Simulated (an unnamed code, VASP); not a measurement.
Two plane-wave programs on SiO2

```
Si O
1.0
     4.05540    0.00000    0.00000
     0.00000    4.05540    0.00000
     0.00000    0.00000    2.78910
Si O
2 4
Direct
  0.50000 0.50000 0.50000
  0.00000 0.00000 0.00000
  0.69443 0.69443 0.00000
  0.19443 0.80557 0.50000
  0.30557 0.30557 0.00000
  0.80557 0.19443 0.50000
```

Alike in both runs: task single point; functional LDA; k mesh 6 × 6 × 8; occupations gaussian, width 0.05 eV; no spin polarisation.

|  | VASP | unnamed code |
| --- | --- | --- |
| version | VASP 6.6.1 | unnamed code |
| potentials or method | VASP PAW LDA potentials, release 64 (Si, O), cutoff 520 eV | scalar-relativistic, plane waves, PAW |
| valence electrons in the cell | 32 | 32 |

|  | VASP | unnamed code | unnamed code less VASP |
| --- | --- | --- | --- |
| gap on the k mesh at the Fermi level (eV) | 5.49 | 5.54 | +0.045 |
| least direct gap on the mesh (eV) | 5.49 | 5.54 | +0.045 |
| pressure (GPa) | -0.4 | -1.5 | -1.04 |
| traceless stress, the component that is largest in VASP (GPa) | -20.66 | -20.98 | -0.311 |
| rms of the force components (eV/Å) | 0.174 | 0.172 | -0.0013 |

LDA's correlation is that of Perdew and Zunger in VASP and of Perdew and Wang (1992) in the unnamed code. Atom by atom the forces differ by 0.001 eV/Å (rms over components).

Run times:

- unnamed code: 4.5 s of wall time on 2 threads of an Arm Neoverse N1, started by `dft run input.yaml --threads 2 --pin off --max-ram 4096MiB --backend cpu --events-out ev --progress --plain --runs-dir out`.

Each time is that of a single run on a host shared with other jobs, which can slow it. A time includes anything else that the run computed. The unnamed code was a development build. These times show the scale of the cost.
